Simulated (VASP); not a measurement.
# Sn: electric field gradients with PBE

Sn:

```
CELL_PARAMETERS angstrom
0.00000 3.39312 3.39312
3.39312 0.00000 3.39312
3.39312 3.39312 0.00000
ATOMIC_POSITIONS crystal
Sn 0.00000 0.00000 0.00000
Sn 0.25000 0.25000 0.25000
```

This cell differs from its parent crystal: volume scaled by 1.06.

```
Program                : VASP 6.6.1
Task                   : electric field gradients
Functional             : PBE
Potentials or basis    : VASP PAW PBE potentials, release 64 (Sn_d)
Cutoff                 : 520 eV
k mesh                 : 9 × 9 × 9
Occupations            : fermi-dirac, width 0.05 eV
Spin                   : no spin polarisation
Dipole correction      : no
Further INCAR settings : ALGO = Normal; EDIFF = 1e-08; NBANDS = 21
```

* Pressure: -1.8 GPa
* Band gap on the k mesh: zero (band 14 reaches 4.41 eV, above the bottom of band 15 at 4.10 eV)

Levels at points of the mesh, in eV from the Fermi level:
| k point | band 12 | band 13 | band 14 | band 15 | band 16 | band 17 |
| --- | --- | --- | --- | --- | --- | --- |
| (0.00, 0.00, 0.00) | -1.45 | 0.17 | 0.17 | 0.17 | 2.21 | 2.21 |

Run time: 30 s on 1 thread of Intel(R) Xeon(R) 6975P-C (Granite Rapids), with other jobs on the host, peak memory 0.22 GiB.

Caveat: without QUAD_EFG the Cq values of the log hold for a quadrupole moment of 1 mb, not for the nuclei; spin-orbit coupling is left out, which moves the levels of the heavy elements.
